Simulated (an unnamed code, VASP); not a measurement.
# Se in VASP and in the unnamed code

```
Se
1.0
    -3.52393    3.15802    1.45433
     3.15802   -3.52393    1.45433
     3.70605    3.70605   -2.12449
Se
2
Direct
  0.06698 0.93302 0.00000
  0.68302 0.31698 0.50000
```

Alike in both runs: task single point; functional PBE; k mesh 15 × 15 × 8; occupations fermi-dirac, width 0.1 eV; no spin polarisation.

```csv
,VASP,unnamed code
version,VASP 6.6.1,unnamed code
potentials or method,"VASP PAW PBE potentials, release 64 (Se)","plane waves (420 eV) with PAW, scalar-relativistic"
plane-wave cutoff (eV),520,420
valence electrons in the cell,12,32
```

```tsv
	VASP	unnamed code	unnamed code less VASP
pressure (GPa)	-4.2	-4.2	-0.01
traceless stress, the component that is largest in VASP (GPa)	-2.62	-2.63	-0.009
```

VASP's potentials hold 12 valence electrons a cell and the unnamed code's 32, so a difference there can come from the potentials and not from the codes.

Time and hardware:

- unnamed code: 48 s of wall time on 1 thread of an Intel Xeon Platinum 8259CL (Skylake/Cascade Lake), started by `dft run input.yaml --threads 1 --pin off --max-ram 3584MiB --backend cpu --events-out ev --progress --plain --runs-dir out`.

Each time is that of a single run on a shared host, so it is rough. A run may also have computed things that aren't shown. The unnamed code was a development build.
